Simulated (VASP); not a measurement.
Write the native input for VASP 6.6.1 that does the following.

| Property | Result |
| --- | --- |
| Task | single point |
| Functional | PBEsol |
| Potentials or basis | VASP PAW PBE potentials, release 64 (Y_sv) |
| Cutoff | 520 eV |
| k mesh | 24 × 24 × 12 |
| Occupations | gaussian, width 0.15 eV |
| Spin | no spin polarisation |
| Dipole correction | no |
| Further INCAR settings | ALGO = Fast; EDIFF = 1e-06; NBANDS = 18 |

The structure of Y lies in POSCAR:

```
Y
1.0
    3.7977802693      0.0000000000      0.0000000000
   -1.8988901346      3.2889741912      0.0000000000
    0.0000000000      0.0000000000      5.0121981391
Y
2
Direct
    0.3333333333      0.6666666667      0.2500000000
    0.6666666667      0.3333333333      0.7500000000
```

This cell differs from its parent crystal: ratio of the length along z to the lengths across it x 0.85, volume and fractional coordinates fixed.

The input as run:

INCAR

```
PREC = Accurate
ENCUT = 520
EDIFF = 1E-6
ISMEAR = 0
SIGMA = 0.15
LREAL = False
LASPH = True
NELM = 100
ALGO = Fast
ISIF = 2
LWAVE = False
LCHARG = False
GGA = PS
NBANDS = 18
```

KPOINTS

```
Automatic mesh
0
Gamma
  24 24 12
```

Potentials or basis: VASP PAW PBE potentials, release 64 (Y_sv).

Run with:

```console
$ cat potpaw_PBE.64/Y_sv/POTCAR > POTCAR
$ mpirun -np 1 vasp_std > vasp.out
```

Results of the run:

```yaml
Pressure: 0.1 GPa
Band_gap_on_the_k_mesh: zero (bands 11 and 12 overlap by 2.17 eV)
```

Caveat: the stress differs along the axes, from -3 to 6 GPa; the PAW data sets were made with another functional, which shifts forces and pressure a little.

It took 4.4 min on 1 thread of Intel(R) Xeon(R) 6975P-C (Granite Rapids) (shared host), peak memory 0.54 GiB.
